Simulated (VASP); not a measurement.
# MoS2 in VASP: relaxation of cell and atoms with PBE+D4

Aim: the relaxation of cell and atoms of MoS2 with PBE+D4.

Everything below comes from runs of VASP 6.6.1. Logs are shortened: lines on timing, memory, paths and dates and some standing lists are left out, and cuts for length are marked.

## (1) The cell of the first run

The cell holds a slab with vacuum, 6 atoms: a = 3.152 Å, b = 3.152 Å, c = 43.380 Å, α = 90.00°, β = 90.00°, γ = 120.00°.

## (2) Relaxation of cell and atoms, PBE+D4

INCAR reads:

```
ALGO     = Normal         # electronic algorithm
DIPOL    = 0.5 0.5 0.323
EDIFF    = 1E-7           # SCF threshold, eV
EDIFFG   = -0.005         # ionic threshold
ENCUT    = 500            # plane-wave cutoff, eV
GGA      = PE             # functional
GGA_COMPAT= False        
IBRION   = 2              # ionic algorithm
IDIPOL   = 3            
ISIF     = 3              # what is computed and relaxed
ISMEAR   = -1             # smearing method
IVDW     = 13             # dispersion correction
LASPH    = True           # aspherical terms in the spheres
LCHARG   = False          # write CHGCAR
LDIPOL   = True         
LREAL    = False          # projectors in reciprocal space
LWAVE    = False          # write WAVECAR
NELM     = 120            # most SCF steps
NELMDL   = -8           
NELMIN   = 4            
NSW      = 80             # ionic steps
PREC     = Accurate       # precision mode
SIGMA    = 0.02           # smearing width, eV
```

KPOINTS reads:

```
k-points
0
Gamma
  12 12 1
```

POSCAR reads:

```
MoS2
1.0
    3.1518377447      0.0000000000      0.0000000000
   -1.5759188724      2.7295715555      0.0000000000
    0.0000000000      0.0000000000     43.3800358432
Mo S
2 4
Direct
    0.3333333333      0.6666666667      0.2460257954
    0.3333333333      0.6666666667      0.3994324080
    0.6666666667      0.3333333333      0.2821303038
    0.6666666667      0.3333333333      0.2098814964
    0.6666666667      0.3333333333      0.4355767070
    0.6666666667      0.3333333333      0.3633278997
```

Potentials or basis: VASP PAW PBE potentials, release 64 (Mo_sv, S).

The run is started by

```
> cat potpaw_PBE.64/Mo_sv/POTCAR potpaw_PBE.64/S/POTCAR > POTCAR
> mpirun -np 1 vasp_std > vasp.out
```

OUTCAR:

```text
EDIFF = 1E-7
   EDIFFG = -0.005
   ENCUT = 500
   GGA = PE
   IBRION = 2
   ISIF = 3
   ISMEAR = -1
   IVDW = 13
   LASPH = True
   LREAL = False
   NELM = 120
   NELMDL = -8
   NELMIN = 4
   NSW = 80
   PREC = Accurate

 ion  position               nearest neighbor table
   1  0.333  0.667  0.246-   3 2.40   3 2.40   3 2.40   4 2.40   4 2.40   4 2.40
   2  0.333  0.667  0.399-   6 2.40   6 2.40   6 2.40   5 2.40   5 2.40   5 2.40
   3  0.667  0.333  0.282-   1 2.40   1 2.40   1 2.40
   4  0.667  0.333  0.210-   1 2.40   1 2.40   1 2.40
   5  0.667  0.333  0.436-   2 2.40   2 2.40   2 2.40
   6  0.667  0.333  0.363-   2 2.40   2 2.40   2 2.40

  LATTYP: Found a hexagonal cell.
 ALAT       =     3.1518377447
 C/A-ratio  =    13.7634102251

  Lattice vectors:

 A1 = (   3.1518377447,   0.0000000000,   0.0000000000)
 A2 = (  -1.5759188724,   2.7295715555,   0.0000000000)
 A3 = (   0.0000000000,   0.0000000000,  43.3800358432)

Analysis of symmetry for initial positions (statically):
=====================================================================
 Subroutine PRICEL returns:
 Original cell was already a primitive cell.

 Routine SETGRP: Setting up the symmetry group for a
 hexagonal supercell.

 Subroutine GETGRP returns: Found 12 space group operations
 (whereof  6 operations were pure point group operations)
 out of a pool of 24 trial point group operations.

The static configuration has the point symmetry C_3v.
 The point group associated with its full space group is D_3h.

Analysis of symmetry for dynamics (positions and initial velocities):
=====================================================================
 Subroutine PRICEL returns:
 Original cell was already a primitive cell.

 Routine SETGRP: Setting up the symmetry group for a
 hexagonal supercell.

 Subroutine GETGRP returns: Found 12 space group operations
 (whereof  6 operations were pure point group operations)
 out of a pool of 24 trial point group operations.

The dynamic configuration has the point symmetry C_3v.
 The point group associated with its full space group is D_3h.

 Subroutine INISYM returns: Found 12 space group operations
 (whereof  6 operations are pure point group operations),
 and found     1 'primitive' translations

----------------------------------------------------------------------------------------

                                     Primitive cell

  volume of cell :     373.2057

  direct lattice vectors                    reciprocal lattice vectors
     3.151837745  0.000000000  0.000000000     0.317275216  0.183178931  0.000000000
    -1.575918872  2.729571556  0.000000000     0.000000000  0.366357862  0.000000000
     0.000000000  0.000000000 43.380035843     0.000000000  0.000000000  0.023052079

  length of vectors
     3.151837745  3.151837745 43.380035843     0.366357862  0.366357862  0.023052079

  position of ions in fractional coordinates (direct lattice)
     0.333333333  0.666666667  0.246025795
     0.333333333  0.666666667  0.399432408
     0.666666667  0.333333333  0.282130304
     0.666666667  0.333333333  0.209881496
     0.666666667  0.333333333  0.435576707
     0.666666667  0.333333333  0.363327900

  ion indices of the primitive-cell ions
   primitive index   ion index
                 1           1
                 2           2
                 3           3
                 4           4
                 5           5
                 6           6

----------------------------------------------------------------------------------------

 KPOINTS: k-points

Automatic generation of k-mesh.
 Grid dimensions read from file:
 generate k-points for:   12   12    1

 Generating k-lattice:

  Cartesian coordinates                     Fractional coordinates (reciprocal lattice)
     0.026439601  0.015264911  0.000000000     0.083333333  0.000000000  0.000000000
     0.000000000  0.030529822  0.000000000     0.000000000  0.083333333  0.000000000
     0.000000000  0.000000000  0.023052079     0.000000000  0.000000000  1.000000000

  Length of vectors
     0.030529822  0.030529822  0.023052079

  Shift w.r.t. Gamma in fractional coordinates (k-lattice)
     0.000000000  0.000000000  0.000000000

 Subroutine IBZKPT returns following result:
 ===========================================

 Found     19 irreducible k-points:

 Following reciprocal coordinates:
            Coordinates               Weight
  0.000000  0.000000  0.000000      1.000000
  0.083333  0.000000  0.000000      6.000000
  0.166667  0.000000  0.000000      6.000000
  0.250000  0.000000  0.000000      6.000000
  0.333333  0.000000  0.000000      6.000000
  0.416667  0.000000  0.000000      6.000000
[... 11 lines left out ...]
  0.333333  0.250000  0.000000     12.000000
  0.333333  0.333333  0.000000      2.000000
   k-points           NKPTS =     19   k-points in BZ     NKDIM =     19   number of bands    NBANDS=     31
   number of dos      NEDOS =    301   number of ions     NIONS =      6
   total plane-waves  NPLWV = 184320
   dimension x,y,z NGX =    24 NGY =   24 NGZ =  320
   dimension x,y,z NGXF=    48 NGYF=   48 NGZF=  640
   ions per type =               2   4
   NGX,Y,Z   is equivalent  to a cutoff of  12.66, 12.66, 12.26 a.u.
   NGXF,Y,Z  is equivalent  to a cutoff of  25.32, 25.32, 24.53 a.u.
 SYSTEM =  unknown system
   PREC   = accura    normal or accurate (medium, high low for compatibility)
   ISTART =      0    job   : 0-new  1-cont  2-samecut
   ICHARG =      2    charge: 1-file 2-atom 10-const
   ISPIN  =      1    spin polarized calculation?
   LNONCOLLINEAR =      F non collinear calculations
   LSORBIT =      F    spin-orbit coupling
   LASPH  =      T    aspherical Exc in radial PAW
   ENCUT  =  500.0 eV  36.75 Ry    6.06 a.u.   5.75  5.75 79.09*2*pi/ulx,y,z
   NELM   =    120;   NELMIN=  4; NELMDL= -8     # of ELM steps
   EDIFF  = 0.1E-06   stopping-criterion for ELM
   LREAL  =      F    real-space projection
   EDIFFG = -.5E-02   stopping-criterion for IOM
   NSW    =     80    number of steps for IOM
   IBRION =      2    ionic relax: 0-MD 1-quasi-New 2-CG
   NFREE  =      1    steps in history (QN), initial steepest desc. (CG)
   ISIF   =      3    stress and relaxation
   ISYM   =      2    0-nonsym 1-usesym 2-fastsym
   POTIM  = 0.5000    time-step for ionic-motion
   TEBEG  =    0.0;   TEEND  =   0.0 temperature during run
   PSTRESS=    0.0 pullay stress
   NELECT =      52.0000    total number of electrons
   NUPDOWN=      -1.0000    fix difference up-down
   EMIN   =  10.00;   EMAX   =-10.00  energy-range for DOS
   EFERMI =   0.00;   METHOD = LEGACY
   ISMEAR =    -1;   SIGMA  =   0.02  broadening in eV -4-tet -1-fermi 0-gaus
   EFERMI_NEDOS =   21; number of points for ismear=-14 and -15
   IALGO  =     38    algorithm
   IMIX   =      4    mixing-type and parameters
     AMIX     =   0.40;   BMIX     =  1.00
     AMIX_MAG =   1.60;   BMIX_MAG =  1.00
  volume/ion in A,a.u.               =      62.20       419.75
  Fermi-wavevector in a.u.,A,eV,Ry     =   0.848711  1.603831  9.800419  0.720310
  Thomas-Fermi vector in A             =   1.964418
   LORBIT       =      0    0 simple, 1 ext, 2 COOP (PROOUT), +10 PAW based schemes
   GGA     = PE    functional components
   LHFCALC =     F    Hartree Fock is set to
   AEXX    =    0.0000 exact exchange contribution
   IVDW    =    13    specifies the selected vdW correction
   LEPSILON=     F    determine dielectric tensor
   LRPA    =     F    only Hartree local field effects (RPA)
 conjugate gradient relaxation of ions
 non-spin polarized calculation
  energy-cutoff  :      500.00
  volume of cell :      373.21
 maximum number of plane-waves:      9524
 NGX is ok and might be reduce to    24
   NGX = 11   NGY = 11   NGZ =159

--------------------------------------- Ionic step        1  -------------------------------------------

 number of electron      52.0000005 magnetization

 Free energy of the ion-electron system (eV)
  ---------------------------------------------------
  ext. energy  EPLUGINS =         0.00000000
  ---------------------------------------------------
  free energy    TOTEN  =       -43.64187867 eV

  energy without entropy =      -43.64187867  energy(sigma->0) =      -43.64187867

------------------------ aborting loop because EDIFF is reached ----------------------------------------

  DFT-D4 for vdW energy calculation

  Edisp (eV):   -2.20865
[... 29 lines left out ...]
  FREE ENERGIE OF THE ION-ELECTRON SYSTEM (eV)
  ---------------------------------------------------
  free  energy   TOTEN  =       -45.8505298778 eV

  energy  without entropy=      -45.8505298778  energy(sigma->0) =      -45.85052988

 dipolmoment           0.000000     -0.000000      0.000000 electrons x Angstroem

--------------------------------------- Ionic step        2  -------------------------------------------

 number of electron      52.0000005 magnetization

------------------------ aborting loop because EDIFF is reached ----------------------------------------
[... 77 lines left out ...]
  FREE ENERGIE OF THE ION-ELECTRON SYSTEM (eV)
  ---------------------------------------------------
  free  energy   TOTEN  =       -45.8506530657 eV

  energy  without entropy=      -45.8506530657  energy(sigma->0) =      -45.85065307

 dipolmoment           0.000000      0.000000      0.000000 electrons x Angstroem

[... ionic steps 4 to 10 ...]

--------------------------------------- Ionic step       11  -------------------------------------------

 number of electron      52.0000004 magnetization

 dipolmoment          -0.000000     -0.000000     -0.000003 electrons x Angstroem

------------------------ aborting loop because EDIFF is reached ----------------------------------------

  DFT-D4 for vdW energy calculation

  Edisp (eV):   -2.20186
[... 79 lines left out ...]
--------------------------------------- Ionic step       13  -------------------------------------------

 number of electron      52.0000003 magnetization

 dipolmoment          -0.000000      0.000000     -0.000001 electrons x Angstroem

 Free energy of the ion-electron system (eV)
  ---------------------------------------------------
  ext. energy  EPLUGINS =         0.00000000
  ---------------------------------------------------
  free energy    TOTEN  =       -43.64968800 eV

  energy without entropy =      -43.64968800  energy(sigma->0) =      -43.64968800

 E-fermi :  -1.5939     XC(G=0):  -3.3570

 val. band max:       -2.0472744447   @ k =   0.0000   0.0000   0.0000
 cond. band min:      -0.4894493247   @ k =   0.3333   0.3333   0.0000
 fundamental gap:      1.5578251200
 Fermi energy:        -1.5938501920

 k-point     1 :       0.0000    0.0000    0.0000
  band No.  band energies     occupation
      1     -63.0941      2.00000
      2     -63.0940      2.00000
      3     -37.2565      2.00000
      4     -37.2565      2.00000
      5     -37.0165      2.00000
      6     -37.0165      2.00000
[... 635 lines left out ...]
     30       0.9039      0.00000
     31       1.2461      0.00000

------------------------ aborting loop because EDIFF is reached ----------------------------------------

 vacuum level on the upper side and lower side of the slab       (xc-potential included)        -0.008        -0.008

  DFT-D4 for vdW energy calculation

  Edisp (eV):   -2.20103

  FORCE on cell =-STRESS in cart. coord.  units (eV):
  Direction    XX          YY          ZZ          XY          YZ          ZX
  --------------------------------------------------------------------------------------
  -------------------------------------------------------------------------------------
  Total      -0.00453    -0.00453    -0.01074     0.00000    -0.00000     0.00000
  in kB      -0.01932    -0.01932    -0.04583     0.00000    -0.00000     0.00000
  external pressure =       -0.03 kB  Pullay stress =        0.00 kB
[... 21 lines left out ...]
  FREE ENERGIE OF THE ION-ELECTRON SYSTEM (eV)
  ---------------------------------------------------
  free  energy   TOTEN  =       -45.8507135433 eV

  energy  without entropy=      -45.8507135433  energy(sigma->0) =      -45.85071354

 reached required accuracy - stopping structural energy minimisation

 vacuum level on the upper side and lower side of the slab         3.626         3.625
```

Run time: 25 min. Hardware: 1 thread of Intel Xeon 6975P-C (Granite Rapids), shared host; peak memory 0.58 GiB.

What came out:

```yaml
Free_energy: -45.8507 eV
Relaxed_cell: a = 3.153 Å, b = 3.153 Å, c = 43.588 Å, α = 90.00°, β = 90.00°, γ = 120.00°
Space_group_after_relaxing_to_0.1_Å: P-6m2 (No. 187)
Energy_gained_by_relaxing: 0.0 meV/atom
Ionic_steps: 13
Largest_force_after_relaxing: 0.004 eV/Å
Band_gap_on_the_k_mesh: 1.56 eV (least direct gap 1.76 eV)
Dispersion_energy_per_atom: -0.367 eV
```

Forces in eV/Å, atoms in the order of the input:
```
Mo   0.000  0.000 -0.002
Mo   0.000  0.000  0.002
S    0.000  0.000 -0.001
S    0.000  0.000 -0.004
S    0.000  0.000  0.004
S    0.000  0.000  0.001
```

Step by step:
```
step  energy change (eV)  largest force (eV/Å)  pressure (GPa)  volume (Å³)
   1              0.0000                0.0516           -0.03       373.21
   2              0.0002                0.0520            0.10       372.67
   3             -0.0001                0.0225            0.02       373.00
   4             -0.0001                0.0168            0.03       372.96
   5             -0.0002                0.0172            0.00       373.45
   6             -0.0002                0.0175           -0.01       373.55
   7             -0.0002                0.0123            0.00       373.73
   8             -0.0002                0.0270            0.00       374.26
   9             -0.0001                0.0606            0.00       375.34
  10             -0.0002                0.0489            0.00       374.96
  11             -0.0002                0.0344            0.00       375.08
  12             -0.0002                0.0050            0.00       375.37
  13             -0.0002                0.0038            0.00       375.34
```

Final structure:
```xyz
6
Lattice="3.1533 0.0000 0.0000 -1.5767 2.7309 0.0000 0.0000 0.0000 43.5877" Properties=species:S:1:pos:R:3 pbc="T T T"
Mo    0.0000    1.8206   10.7161
Mo    0.0000    1.8206   17.4180
S     1.5767    0.9103   12.2801
S     1.5767    0.9103    9.1511
S     1.5767    0.9103   18.9830
S     1.5767    0.9103   15.8539
```

Levels at points of the mesh, in eV from the valence-band top:
```tsv
k point	band 22	band 23	band 24	band 25	band 26	band 27	band 28	band 29	band 30	band 31
(0.00, 0.00, 0.00)	-1.68	-1.67	-1.67	-0.46	0.00	2.61	2.61	2.64	2.64	2.85
(0.50, 0.00, 0.00)	-1.99	-1.15	-1.12	-0.95	-0.75	2.13	2.14	2.59	2.68	3.56
```
